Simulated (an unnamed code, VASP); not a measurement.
# H7C2N: VASP beside the unnamed code

Contents of INCAR:

```
SYSTEM = H7C2N
PREC     = Accurate       ! precision mode
ENCUT    = 520            ! plane-wave cutoff, eV
EDIFF    = 1E-6           ! SCF threshold, eV
ISMEAR   = 0              ! smearing method
SIGMA    = 0.1            ! smearing width, eV
LREAL    = .False.        ! projectors in reciprocal space
LASPH    = .True.         ! aspherical terms in the spheres
NELM     = 120            ! most SCF steps
ALGO     = Normal         ! electronic algorithm
ISIF     = 2              ! what is computed and relaxed
LWAVE    = .False.        ! write WAVECAR
LCHARG   = .False.        ! write CHGCAR
LDIPOL   = .True.       
IDIPOL   = 3            
DIPOL    = 0.5 0.5 0.643
GGA      = PE             ! functional
IVDW     = 12             ! dispersion correction
NBANDS   = 21             ! bands
GGA_COMPAT= .False.      
NELMDL   = -8
```

KPOINTS

```
Automatic mesh
0
Gamma
  3 3 1
  0 0 0
```

File POSCAR:

```
H7C2N
1.0
    6.3187499463      0.0000000000      0.0000000000
    0.0000000000      6.3187499463      0.0000000000
    0.0000000000      0.0000000000     24.3055624597
C N H
2 1 7
Direct
    0.0307780605      0.3421938402      0.6462094262
   -0.0133324378      0.7259197147      0.6443900289
   -0.0502091685      0.5253821304      0.6149943657
   -0.0301287961      0.3430530033      0.6887646021
    0.2044868182      0.3456322438      0.6459230268
   -0.0216544247      0.1971395078      0.6251703904
   -0.2123965009      0.5054529324      0.6101784085
   -0.0652913762      0.7157733676      0.6876872254
   -0.1070155693      0.8509782879      0.6236737408
    0.1554270525      0.7660658809      0.6423584981
```

Input for the unnamed code:

```yaml
crystal:
  lattice:
    - [6.3187499463, 0.0, 0.0]
    - [0.0, 6.3187499463, 0.0]
    - [0.0, 0.0, 24.3055624597]
  atoms:
    - { symbol: C, position: [0.0307780605, 0.3421938402, 0.6462094262] }
    - { symbol: "N", position: [-0.0502091685, 0.5253821304, 0.6149943657] }
    - { symbol: C, position: [-0.0133324378, 0.7259197147, 0.6443900289] }
    - { symbol: H, position: [-0.0301287961, 0.3430530033, 0.6887646021] }
    - { symbol: H, position: [0.2044868182, 0.3456322438, 0.6459230268] }
    - { symbol: H, position: [-0.0216544247, 0.1971395078, 0.6251703904] }
    - { symbol: H, position: [-0.2123965009, 0.5054529324, 0.6101784085] }
    - { symbol: H, position: [-0.0652913762, 0.7157733676, 0.6876872254] }
    - { symbol: H, position: [-0.1070155693, 0.8509782879, 0.6236737408] }
    - { symbol: H, position: [0.1554270525, 0.7660658809, 0.6423584981] }
basis:
  ecutwfc: 420
kpoints:
  mp_grid: { grid: [3, 3, 1] }
hamiltonian:
  xc: pbe
  dispersion: d3bj
scf:
  occupations: { method: gaussian, width: 0.1 }
output:
  forces: true
  eigenvalues: true
  write_density: true
  volumetric_format: npy
efield:
  axis: 3
  dipole_correction: true
  ramp_width: 0.04
```

Alike in both runs: task single point; functional PBE; dispersion D3(BJ); k mesh 3 × 3 × 1; occupations gaussian, width 0.1 eV; no spin polarisation.

|  | VASP | unnamed code |
| --- | --- | --- |
| version | VASP 6.6.1 | unnamed code |
| potentials or method | VASP PAW PBE potentials, release 64 (C, N, H) | scalar-relativistic, plane waves, PAW |
| plane-wave cutoff (eV) | 520 | 420 |
| valence electrons in the cell | 20 | 20 |

The unnamed code gave:

```
gap on the k mesh at the Fermi level (eV) : 3.80
least direct gap on the mesh (eV)         : 3.83
rms of the force components (eV/Å)        : 0.299
```

Which values does VASP return?

gap on the k mesh at the Fermi level (eV): 3.78; least direct gap on the mesh (eV): 3.82; rms of the force components (eV/Å): 0.298.

Run times:

- unnamed code: 3 s of wall time on 4 threads of an Intel Xeon Platinum 8488C (Sapphire Rapids), started by `dft run input.yaml --threads 4 --pin off --max-ram 10240MiB --backend cpu --events-out ev --progress --plain --runs-dir out`.

Each run was timed once on a host shared with other jobs, which can slow it. A time includes anything else that the run computed. The unnamed code was a development build.
